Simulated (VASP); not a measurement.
# Be24Cl in VASP: a series of runs, part 2 of 2

VASP 6.6.1. Earlier steps stand in the parts before.

## Step 5: Single point, LDA

The input, INCAR:

```
PREC = Accurate ; ENCUT = 520
EDIFF = 1E-6 ; ISMEAR = 0
SIGMA = 0.1 ; LREAL = Auto
LASPH = T ; NELM = 100
ALGO = Normal ; ISIF = 2
LWAVE = F ; LCHARG = F
LDIPOL = T ; IDIPOL = 3
DIPOL = 0.5 0.5 0.321 ; NBANDS = 46
```

The input, KPOINTS:

```
Automatic mesh
0
Gamma
  6 4 1
```

The input, POSCAR:

```
Be24Cl
1.0
    4.4524297778      0.0000000000      0.0000000000
    0.0000000000      7.0331519559      0.0000000000
    0.0000000000      0.0000000000     19.7998741415
Be Cl
24 1
Direct
    0.0000000000      0.3750000000      0.2020214862
    0.0000000000      0.8750000000      0.2020214862
    0.5000000000      0.3750000000      0.2020214862
    0.5000000000      0.8750000000      0.2020214862
    0.2500000000      0.1250000000      0.2344789088
    0.2500000000      0.6250000000      0.2344789088
    0.7500000000      0.1250000000      0.2344789088
    0.7500000000      0.6250000000      0.2344789088
    0.2500000000      0.3750000000      0.2993937541
    0.2500000000      0.8750000000      0.2993937541
    0.7500000000      0.3750000000      0.2993937541
    0.7500000000      0.8750000000      0.2993937541
    0.0000000000      0.1250000000      0.3261495625
    0.0000000000      0.6250000000      0.3261495625
    0.5000000000      0.1250000000      0.3261495625
    0.5000000000      0.6250000000      0.3261495625
    0.0000000000      0.3750000000      0.3969669015
    0.0000000000      0.8750000000      0.3969669015
    0.5000000000      0.3750000000      0.3969669015
    0.5000000000      0.8750000000      0.3969669015
    0.2500000000      0.1250000000      0.4191882273
    0.2500000000      0.6250000000      0.4191882273
    0.7500000000      0.1250000000      0.4191882273
    0.7500000000      0.6250000000      0.4191882273
    0.5000000000      0.3750000000      0.5076183262
```

Potentials or basis: VASP PAW LDA potentials, release 64 (Be, Cl).

Run with:

```bash
cat potpaw_LDA.64/Be/POTCAR potpaw_LDA.64/Cl/POTCAR > POTCAR
mpirun -np 1 vasp_std > vasp.out
```

OUTCAR:

```text
PREC = Accurate
   ENCUT = 520
   EDIFF = 1E-6
   ISMEAR = 0
   LREAL = Auto
   LASPH = T
   NELM = 100
   ISIF = 2

 ion  position               nearest neighbor table
   1  0.000  0.375  0.202-   5 2.18   6 2.18   7 2.18   8 2.18   3 2.23   3 2.23  11 2.23   9 2.23

   2  0.000  0.875  0.202-   5 2.18   6 2.18   7 2.18   8 2.18   4 2.23   4 2.23  12 2.23  10 2.23

   3  0.500  0.375  0.202-   5 2.18   6 2.18   7 2.18   8 2.18   1 2.23   1 2.23  11 2.23   9 2.23
[... 39 lines left out ...]
  23  0.750  0.125  0.419-  17 2.13  18 2.13  19 2.13  20 2.13  13 2.15  15 2.15  21 2.23  21 2.23

  24  0.750  0.625  0.419-  17 2.13  18 2.13  19 2.13  20 2.13  14 2.15  16 2.15  22 2.23  22 2.23

  25  0.500  0.375  0.508-  19 2.19

  LATTYP: Found a simple orthorhombic cell.
 ALAT       =     4.4524297778
 B/A-ratio  =     1.5796210849
 C/A-ratio  =     4.4469817896

  Lattice vectors:

 A1 = (   4.4524297778,   0.0000000000,   0.0000000000)
 A2 = (   0.0000000000,   7.0331519559,   0.0000000000)
[... 225 lines left out ...]
      1     -16.7627      2.00000
      2     -11.6093      2.00000
      3      -9.5461      2.00000
      4      -9.5243      2.00000
      5      -9.4456      2.00000
      6      -7.5209      2.00000
[... 493 lines left out ...]
     38       3.3627      0.00000
     39       3.4174      0.00000
 [bands above 39 left out]

------------------------ aborting loop because EDIFF is reached ----------------------------------------

 vacuum level on the upper side and lower side of the slab       (xc-potential included)         0.304        -0.342

  FORCE on cell =-STRESS in cart. coord.  units (eV):
  Direction    XX          YY          ZZ          XY          YZ          ZX
  --------------------------------------------------------------------------------------
  -------------------------------------------------------------------------------------
  Total        3.4834348     -4.8583348     -1.0106650      0.0000000      0.0000000      0.0000000
  in kB        9.0013730    -12.5541846     -2.6116098      0.0000000      0.0000000      0.0000000
  external PRESSURE =      -2.0548072 kB  Pullay stress =       0.0000000 kB

 VOLUME and BASIS-vectors are now :
 -----------------------------------------------------------------------------
  energy-cutoff  :      520.00
  volume of cell :      620.03
      direct lattice vectors                 reciprocal lattice vectors
     4.452429778  0.000000000  0.000000000     0.224596468  0.000000000  0.000000000
     0.000000000  7.033151956  0.000000000     0.000000000  0.142183761  0.000000000
     0.000000000  0.000000000 19.799874141     0.000000000  0.000000000  0.050505372

 POSITION                                       TOTAL-FORCE (eV/Angst)
 -----------------------------------------------------------------------------------
      0.00000      2.63743      4.00000         0.000000     -0.000000      0.496088
      0.00000      6.15401      4.00000         0.000000     -0.000000      0.598782
      2.22621      2.63743      4.00000         0.000000     -0.000000      0.548002
      2.22621      6.15401      4.00000         0.000000     -0.000000      0.449650
      1.11311      0.87914      4.64265        -0.002298     -0.000735     -0.671449
      1.11311      4.39572      4.64265        -0.002298      0.000735     -0.671449
[... 17 lines left out ...]
      3.33932      4.39572      8.29987         0.178445      0.128806      0.052191
      2.22621      2.63743     10.05078         0.000000     -0.000000     -0.008561
 -----------------------------------------------------------------------------------
    total drift:                                0.000000     -0.000000     -0.002079

  FREE ENERGIE OF THE ION-ELECTRON SYSTEM (eV)
  ---------------------------------------------------
  free  energy   TOTEN  =       -95.8224418768 eV

  energy  without entropy=      -95.8017434027  energy(sigma->0) =      -95.81209264

 vacuum level on the upper side and lower side of the slab         4.095         3.423
```

It took 24 min on 1 thread of Intel Xeon 6975P-C (Granite Rapids), shared host; peak memory 0.58 GiB.

Results:

```yaml
Free_energy: -95.8224 eV
Largest_force: 0.934 eV/Å
Band_gap_on_the_k_mesh: zero (an odd number of electrons rules out a gap without spin polarisation)
```

Forces on the atoms (eV/Å):
```
Be   0.000  0.000  0.496
Be   0.000  0.000  0.599
Be   0.000  0.000  0.548
Be   0.000  0.000  0.450
Be  -0.002 -0.001 -0.671
Be  -0.002  0.001 -0.671
Be   0.002 -0.001 -0.671
Be   0.002  0.001 -0.671
Be  -0.196  0.000  0.077
Be  -0.062  0.000  0.154
Be   0.196  0.000  0.077
Be   0.062  0.000  0.154
Be   0.000  0.017 -0.081
Be   0.000 -0.017 -0.081
Be   0.000  0.026  0.344
Be   0.000 -0.026  0.344
Be   0.000  0.000 -0.934
Be   0.000  0.000  0.020
Be   0.000  0.000  0.400
Be   0.000  0.000 -0.081
Be  -0.178 -0.129  0.052
Be  -0.178  0.129  0.052
Be   0.178 -0.129  0.052
Be   0.178  0.129  0.052
Cl   0.000  0.000 -0.009
```

## Step 6: The runs side by side

| cell | gap on the mesh (eV) | largest force (eV/Å) |
| --- | --- | --- |
| as given, atomic positions A | none | 0.78 |
| as given, atomic positions B | none | 0.89 |
| as given, atomic positions C | none | 0.93 |

Alike in all rows: task single point; level LDA; potentials or basis VASP PAW LDA potentials, release 64 (Be, Cl); no spin polarisation; k mesh 6 × 4 × 1; cutoff (eV) 520; smearing gaussian 0.1 eV.

Absolute energies hang on the potentials; compare differences alone.
